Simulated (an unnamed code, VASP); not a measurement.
**GeMo in VASP and in the unnamed code**

```
CELL_PARAMETERS angstrom
4.58580 0.00000 0.00000
0.00000 3.03472 0.00000
0.00000 0.00000 4.68214
ATOMIC_POSITIONS crystal
Ge 0.75000 0.00000 0.68700
Ge 0.25000 0.00000 0.31300
Mo 0.75000 0.50000 0.18800
Mo 0.25000 0.50000 0.81200
```

Alike in both runs: task relaxation of cell and atoms; functional PBE; k mesh 4 × 6 × 4; occupations gaussian, width 0.1 eV; no spin polarisation.

|  | VASP | unnamed code |
| --- | --- | --- |
| version | VASP 6.6.1 | unnamed code |
| potentials or method | VASP PAW PBE potentials, release 64 (Ge_d, Mo_sv) | scalar-relativistic, plane waves, PAW |
| plane-wave cutoff (eV) | 600 | 420 |
| valence electrons in the cell | 56 | 56 |

|  | VASP | unnamed code | unnamed code less VASP |
| --- | --- | --- | --- |
| gap on the k mesh at the Fermi level, each at its own relaxed structure (eV) | none | none | - |
| relaxed volume (Å³/atom) | 15.25 | 15.25 | -0.009 |
| relaxed length of the cell vector where the two differ most in proportion (Å) | 3.169 | 3.168 | -0.0013 |

A gap of «none» marks a metal or a gap that the smearing closes.

Run times:

|  | VASP | unnamed code |
| --- | --- | --- |
| wall time | not given | 48 s |
| run on | 1 core | 1 thread |
| processor | Intel Xeon 6975P-C (Granite Rapids) | Arm Neoverse V1 |
| launch command | `mpirun -np 1 vasp_std > vasp.out` | `dft run input.yaml --threads 1 --pin off --max-ram 2560MiB --backend cpu --events-out ev --progress --plain --runs-dir out` |

Each run was timed once on a shared host, so it is rough. The unnamed code's time covers its whole relaxation, of 10 steps. The unnamed code was a development build.
